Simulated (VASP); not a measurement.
# Li (Fm-3m) in VASP: a series of runs, part 2 of 2

VASP 6.6.1. Earlier steps stand in the parts before.

### Step 3. Single point, PBEsol

This run uses another cell than the first one, of 12.39 Å³/atom.

Input file INCAR:

```
SYSTEM = Li
PREC = Accurate ; ENCUT = 750
EDIFF = 1E-6 ; ISMEAR = 0
SIGMA = 0.1 ; LREAL = .False.
LASPH = .True. ; NELM = 120
ALGO = Normal ; ISIF = 2
LWAVE = .False. ; LCHARG = .False.
GGA = PS ; NBANDS = 8
GGA_COMPAT = .False.
```

Input file KPOINTS:

```
regular mesh
0
Gamma
  18 18 18
  0 0 0
```

Input file POSCAR:

```
Li
1.0
    0.0000000000      1.8367007382      1.8367007382
    1.8367007382      0.0000000000      1.8367007382
    1.8367007382      1.8367007382      0.0000000000
Li
1
Direct
    0.0000000000      0.0000000000      0.0000000000
```

Potentials or basis: VASP PAW PBE potentials, release 64 (Li_sv).

Launch:

```
$ cat potpaw_PBE.64/Li_sv/POTCAR > POTCAR
$ mpirun -np 1 vasp_std > vasp.out
```

OUTCAR:

```text
SYSTEM = Li
   PREC = Accurate
   ENCUT = 750
   EDIFF = 1E-6
   ISMEAR = 0
   LREAL = .False.
   LASPH = .True.
   NELM = 120
   ISIF = 2
   GGA = PS

 ion  position               nearest neighbor table
   1  0.000  0.000  0.000-

  LATTYP: Found a face centered cubic cell.
 ALAT       =     3.6734014764

  Lattice vectors:

 A1 = (   0.0000000000,   1.8367007382,   1.8367007382)
 A2 = (   1.8367007382,   0.0000000000,   1.8367007382)
 A3 = (   1.8367007382,   1.8367007382,   0.0000000000)

Analysis of symmetry for initial positions (statically):
=====================================================================
 Subroutine PRICEL returns:
 Original cell was already a primitive cell.

 Routine SETGRP: Setting up the symmetry group for a
 face centered cubic supercell.

 Subroutine GETGRP returns: Found 48 space group operations
 (whereof 48 operations were pure point group operations)
 out of a pool of 48 trial point group operations.

The static configuration has the point symmetry O_h .

Analysis of symmetry for dynamics (positions and initial velocities):
=====================================================================
[... 161 lines left out ...]
 Fermi energy:         2.2958352184

 k-point     1 :       0.0000    0.0000    0.0000
  band No.  band energies     occupation
      1     -42.9104      2.00000
      2      -1.7378      2.00000
      3      22.4424      0.00000
      4      22.4424      0.00000
      5      22.4424      0.00000
      6      27.3147      0.00000
      7      27.3147      0.00000
      8      27.3147      0.00000
[... 243 lines left out ...]
 k-point    24 :      -0.2222    0.0556    0.0000
  band No.  band energies     occupation
      1     -42.8530      2.00000
      2      -0.5318      2.00000
      3      13.9258      0.00000
      4      19.3553      0.00000
      5      21.5935      0.00000
      6      26.5503      0.00000
      7      27.4399      0.00000
      8      28.6288      0.00000

 [... further k-points ...]

------------------------ aborting loop because EDIFF is reached ----------------------------------------

  FORCE on cell =-STRESS in cart. coord.  units (eV):
  Direction    XX          YY          ZZ          XY          YZ          ZX
  --------------------------------------------------------------------------------------
  -------------------------------------------------------------------------------------
  Total        1.1399219      1.1399219      1.1399219     -0.0000000      0.0000000      0.0000000
  in kB      147.3806564    147.3806564    147.3806564     -0.0000000      0.0000000      0.0000000
  external PRESSURE =     147.3806564 kB  Pullay stress =       0.0000000 kB

 VOLUME and BASIS-vectors are now :
 -----------------------------------------------------------------------------
  energy-cutoff  :      750.00
  volume of cell :       12.39
      direct lattice vectors                 reciprocal lattice vectors
     0.000000000  1.836700738  1.836700738    -0.272227255  0.272227255  0.272227255
     1.836700738  0.000000000  1.836700738     0.272227255 -0.272227255  0.272227255
     1.836700738  1.836700738  0.000000000     0.272227255  0.272227255 -0.272227255

 POSITION                                       TOTAL-FORCE (eV/Angst)
 -----------------------------------------------------------------------------------
      0.00000      0.00000      0.00000         0.000000     -0.000000      0.000000
 -----------------------------------------------------------------------------------
    total drift:                               -0.000000      0.000000      0.000000

  FREE ENERGIE OF THE ION-ELECTRON SYSTEM (eV)
  ---------------------------------------------------
  free  energy   TOTEN  =        -1.7167004306 eV

  energy  without entropy=       -1.7151054579  energy(sigma->0) =       -1.71590294
```

OSZICAR:

```text
N       E                     dE             d eps       ncg     rms          rms(c)
DAV:   1     0.503162143949E+00    0.50316E+00   -0.95766E+02  3144   0.346E+02
DAV:   2    -0.167885969853E+01   -0.21820E+01   -0.20760E+01  4448   0.377E+01
DAV:   3    -0.170803261749E+01   -0.29173E-01   -0.29163E-01  3504   0.381E+00
DAV:   4    -0.170826549956E+01   -0.23288E-03   -0.23288E-03  4920   0.249E-01
DAV:   5    -0.170826581399E+01   -0.31443E-06   -0.31459E-06  3640   0.608E-03    0.447E-01
DAV:   6    -0.171277542167E+01   -0.45096E-02   -0.24286E-03  3280   0.250E-01    0.300E-01
DAV:   7    -0.171668580614E+01   -0.39104E-02   -0.75640E-03  3248   0.447E-01    0.580E-02
DAV:   8    -0.171670077741E+01   -0.14971E-04   -0.76479E-05  4152   0.707E-02    0.258E-03
DAV:   9    -0.171670043059E+01    0.34682E-06   -0.50823E-06  4016   0.218E-02
   1 F= -.17167004E+01 E0= -.17159029E+01  d E =-.159497E-02
```

stdout:

```text
POSCAR found type information on POSCAR Li
 POSCAR found :  1 types and       1 ions
 scaLAPACK will be used
 -----------------------------------------------------------------------------
|                                                                             |
|                                                                             |
|     You enforced a specific xc type in the INCAR file but a different       |
|     I HOPE YOU KNOW WHAT YOU ARE DOING!                                     |
|                                                                             |
 -----------------------------------------------------------------------------

 LDA part: xc-table for (Slater+PW92), standard interpolation
 POSCAR, INCAR and KPOINTS ok, starting setup
 FFT: planning ... GRIDC
 FFT: planning ... GRID_SOFT
 FFT: planning ... GRID
 WAVECAR not read
 entering main loop
```

Wall time 16 s (1 thread of Intel Xeon 8481C, shared host); peak memory 0.14 GiB.

Results:

```
Free energy            : -1.7167 eV
Pressure               : 14.7 GPa
Band gap on the k mesh : zero (an odd number of electrons rules out a gap without spin polarisation)
```

Caveat: the cell stands under pressure; the PAW data sets were made with another functional, which shifts forces and pressure a little.
